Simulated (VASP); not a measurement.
Set up this calculation in VASP 6.6.1, as the native input.

- Task: single point
- Functional: r2SCAN
- Potentials or basis: VASP PAW PBE potentials, release 64 (Cu, O)
- Cutoff: 520 eV
- k mesh: 12 × 12 × 12
- Occupations: fermi-dirac, width 0.1 eV
- Spin: no spin polarisation
- Dipole correction: no
- Further INCAR settings: ALGO = Normal; EDIFF = 1e-06; NBANDS = 18

Crystal: CuO2 (fluorite type).

```
Cu O
1.0
     0.00000    2.44862    2.44862
     2.44862    0.00000    2.44862
     2.44862    2.44862    0.00000
Cu O
1 2
Direct
  0.00000 0.00000 0.00000
  0.25000 0.25000 0.25000
  0.75000 0.75000 0.75000
```

The input as run:

POSCAR

```
CuO2
1.0
    0.0000000000      2.4486182715      2.4486182715
    2.4486182715      0.0000000000      2.4486182715
    2.4486182715      2.4486182715      0.0000000000
Cu O
1 2
Direct
    0.0000000000      0.0000000000      0.0000000000
    0.2500000000      0.2500000000      0.2500000000
    0.7500000000      0.7500000000      0.7500000000
```

INCAR.step1

```
SYSTEM = CuO2
  PREC = Accurate
  ENCUT = 520
  ISMEAR = -1
  SIGMA = 0.1
  LREAL = .False.
  LASPH = .True.
  NELM = 60
  NBANDS = 18
  GGA = PE
  ALGO = Normal
  EDIFF = 1E-4
  LWAVE = .True.
  LCHARG = .False.
```

INCAR.step2

```
SYSTEM = CuO2
  PREC = Accurate
  ENCUT = 520
  EDIFF = 1E-6
  ISMEAR = -1
  SIGMA = 0.1
  LREAL = .False.
  LASPH = .True.
  NELM = 60
  ALGO = Normal
  ISIF = 2
  LWAVE = .False.
  LCHARG = .False.
  METAGGA = R2SCAN
  LMIXTAU = .True.
  NBANDS = 18
  ISTART = 1
```

KPOINTS

```
regular mesh
0
Gamma
  12 12 12
  0 0 0
```

Potentials or basis: VASP PAW PBE potentials, release 64 (Cu, O).

Command:

```sh
$ cat potpaw_PBE.64/Cu/POTCAR potpaw_PBE.64/O/POTCAR > POTCAR
$ cp INCAR.step1 INCAR
$ mpirun -np 1 vasp_std > vasp.out
$ cp INCAR.step2 INCAR
$ mpirun -np 1 vasp_std > vasp.out
```

It gave:

The pressure is -12.2 GPa and the band gap on the k mesh is zero (an odd number of electrons rules out a gap without spin polarisation).

Caveat: the cell stands under tension; the PAW data sets were made with another functional, which shifts forces and pressure a little; an odd number of electrons without spin polarisation forces a metal; a magnetic or distorted state may lie lower; semilocal functionals often make such compounds metallic where correlation or magnetic order opens a gap, which also shifts bond lengths.

Wall time 86 s on 1 thread of Intel(R) Xeon(R) 6975P-C (Granite Rapids), with other jobs on the host, peak memory 0.18 GiB.
